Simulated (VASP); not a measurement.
Here is a VASP 6.6.1 calculation.

The input POSCAR:

```
Rh
1.0
    2.5018275844      0.0000000000      0.0000000000
    0.0000000000      2.5018275844      0.0000000000
    0.0000000000      0.0000000000      2.5018275844
Rh
1
Direct
    0.0000000000      0.0000000000      0.0000000000
```

File INCAR.step1:

```
ALGO = Normal
EDIFF = 1E-5
ENCUT = 550
GGA = PE
GGA_COMPAT = False
ISMEAR = -1
LASPH = True
LCHARG = False
LREAL = False
LWAVE = True
NBANDS = 14
NELM = 120
PREC = Accurate
SIGMA = 0.08
```

Contents of INCAR.step2:

```
ALGO = Normal
EDIFF = 1E-6
ENCUT = 550
GGA_COMPAT = False
ISIF = 2
ISMEAR = -1
ISTART = 1
LASPH = True
LCHARG = False
LMIXTAU = True
LREAL = False
LWAVE = False
METAGGA = R2SCAN
NBANDS = 14
NELM = 120
PREC = Accurate
SIGMA = 0.08
```

File KPOINTS:

```
k-points
0
Gamma
  14 14 14
```

Potentials or basis: VASP PAW PBE potentials, release 64 (Rh_pv).

Run with:

```bash
$ cat potpaw_PBE.64/Rh_pv/POTCAR > POTCAR
$ cp INCAR.step1 INCAR
$ mpirun -np 1 vasp_std > vasp.out
$ cp INCAR.step2 INCAR
$ mpirun -np 1 vasp_std > vasp.out
```

Question: Estimate the pressure.

Answer: 3.7 GPa.

Question: Estimate the band gap on the k mesh.

Answer: Zero (an odd number of electrons rules out a gap without spin polarisation).

Caveat: the cell stands under pressure; the PAW data sets were made with another functional, which shifts forces and pressure a little.

Cost: the r2SCAN single point behind this took 75 s (wall time) on one MPI rank of Intel Xeon 8481C. The host was shared with other jobs.
